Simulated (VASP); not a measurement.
A run of VASP 6.6.1 is set up as follows.

INCAR

```
PREC = Accurate ; ENCUT = 520
EDIFF = 1E-7 ; ISMEAR = 1
SIGMA = 0.2 ; LREAL = False
LASPH = True ; NELM = 100
ALGO = Normal ; ISIF = 2
LWAVE = False ; LCHARG = True
LDIPOL = True ; IDIPOL = 3
DIPOL = 0.5 0.5 0.500 ; GGA = PE
LELF = True ; LVHAR = True
LVACPOTAV = True ; ISYM = 0
NBANDS = 32
```

File KPOINTS:

```
regular mesh
0
Gamma
  9 8 1
```

POSCAR

```
Al
1.0
    4.0406222370      0.0000000000      0.0000000000
   -2.0203111185      4.5175529967      0.0000000000
    0.0000000000      0.0000000000     25.8421271921
Al
13
Direct
    0.7000000000      0.4000000000      0.2902237863
    0.4000000000      0.8000000000      0.3251864886
    0.1000000000      0.2000000000      0.3601491909
    0.8000000000      0.6000000000      0.3951118932
    0.5000000000      0.0000000000      0.4300745954
    0.2000000000      0.4000000000      0.4650372977
    0.9000000000      0.8000000000      0.5000000000
    0.6000000000      0.2000000000      0.5349627023
    0.3000000000      0.6000000000      0.5699254046
    0.0000000000      0.0000000000      0.6048881068
    0.7000000000      0.4000000000      0.6398508091
    0.4000000000      0.8000000000      0.6748135114
    0.1000000000      0.2000000000      0.7097762137
```

Potentials or basis: VASP PAW PBE potentials, release 64 (Al).

Command:

```bash
$ cat potpaw_PBE.64/Al/POTCAR > POTCAR
$ mpirun -np 1 vasp_std > vasp.out
```

Predict the band gap on the k mesh.

zero (an odd number of electrons rules out a gap without spin polarisation).

Predict the largest force.

0.314 eV/Å.

Forces in eV/Å, atoms in the order of the input:
```
Al   0.003 -0.041  0.311
Al  -0.002  0.068 -0.287
Al  -0.002 -0.020 -0.122
Al   0.009  0.037 -0.053
Al   0.002 -0.029 -0.031
Al   0.006 -0.054 -0.057
Al   0.000  0.000  0.000
Al  -0.006  0.054  0.057
Al  -0.002  0.029  0.031
Al  -0.009 -0.037  0.053
Al   0.002  0.020  0.122
Al   0.002 -0.068  0.287
Al  -0.003  0.041 -0.311
```

Timing: the PBE single point behind this (13 atoms in its input) took 21 min on one MPI rank of Intel Xeon Platinum 8488C (Sapphire Rapids). The host was shared, so the time is rough.
